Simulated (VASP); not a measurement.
Be2CdS4, 7 atoms in the cell. The typed cell holds 7 atoms: a = 5.243 Å, b = 5.463 Å, c = 6.250 Å, α = 62.69°, β = 65.55°, γ = 88.91°. 

| Item | Value |
| --- | --- |
| Program | VASP 6.6.1 |
| Task | single point |
| Functional | r2SCAN |
| Potentials or basis | VASP PAW PBE potentials, release 64 (S, Cd, Be) |
| Cutoff | 660 eV |
| k mesh | 4 × 4 × 4, shifted |
| Occupations | methfessel-paxton, width 0.0181 eV |
| Spin | no spin polarisation |
| Dipole correction | no |
| Further INCAR settings | ALGO = Normal; EDIFF = 1e-06; NBANDS = 29 |

Potentials or basis: VASP PAW PBE potentials, release 64 (S, Cd, Be).

Run with:

```sh
$ cat potpaw_PBE.64/S/POTCAR potpaw_PBE.64/Cd/POTCAR potpaw_PBE.64/Be/POTCAR > POTCAR
$ cp INCAR.step1 INCAR
$ mpirun -np 1 vasp_std > vasp.out
$ cp INCAR.step2 INCAR
$ mpirun -np 1 vasp_std > vasp.out
```

Hardware: 1 thread of Oxide Virtual Turin-like Processor, with other jobs on the host.

Task: How long does it take, and how much memory?

Result: Run time: 17 min on 1 thread of Oxide Virtual Turin-like Processor, on a shared host, peak memory 0.42 GiB. Counts: k points 32.
